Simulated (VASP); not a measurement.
**MnS: single point with PBE**

Crystal: MnS.

```
Mn S
1.0
     0.00000    2.60450    2.60450
     2.60450    0.00000    2.60450
     2.60450    2.60450    0.00000
Mn S
1 1
Direct
  0.00000 0.00000 0.00000
  0.50000 0.50000 0.50000
```

```yaml
Program: VASP 6.6.1
Task: single point
Functional: PBE
Potentials_or_basis: VASP PAW PBE potentials, release 64 (Mn_pv, S)
Cutoff: 520 eV
k_mesh: 9 × 9 × 9
Occupations: gaussian, width 0.026 eV
Spin: collinear spin, ferromagnetic start
Starting_moments: "[4.0, 0.0] μB"
Dipole_correction: no
Further_INCAR_settings: ALGO = Normal; EDIFF = 1e-06; NBANDS = 20
```

The pressure is -2.9 GPa, the net moment is 4.72 μB per cell and the site moments are Mn +4.26; S +0.11 μB. The valence electrons inside the program's atomic spheres are Mn 11.30; S 3.73.

Levels at points of the mesh, in eV from the Fermi level:
Spin up:
| k point | band 10 | band 11 | band 12 | band 13 | band 14 | band 15 |
| --- | --- | --- | --- | --- | --- | --- |
| (0.00, 0.00, 0.00) | -1.86 | -1.86 | -1.86 | 1.72 | 8.61 | 8.61 |
Spin down:
| k point | band 5 | band 6 | band 7 | band 8 | band 9 | band 10 |
| --- | --- | --- | --- | --- | --- | --- |
| (0.00, 0.00, 0.00) | -1.64 | -1.64 | -1.64 | 0.33 | 0.33 | 0.33 |

It took 75 s on 1 thread of Oxide Virtual Turin-like Processor (shared host), peak memory 0.15 GiB.

Caveat: a cell with one magnetic atom can't hold antiferromagnetic order, which such compounds often take; semilocal functionals often make such compounds metallic where correlation or magnetic order opens a gap, which also shifts bond lengths. With open d or f shells a metallic result of PBE can be an artefact of self-interaction; +U or a hybrid may open a gap.
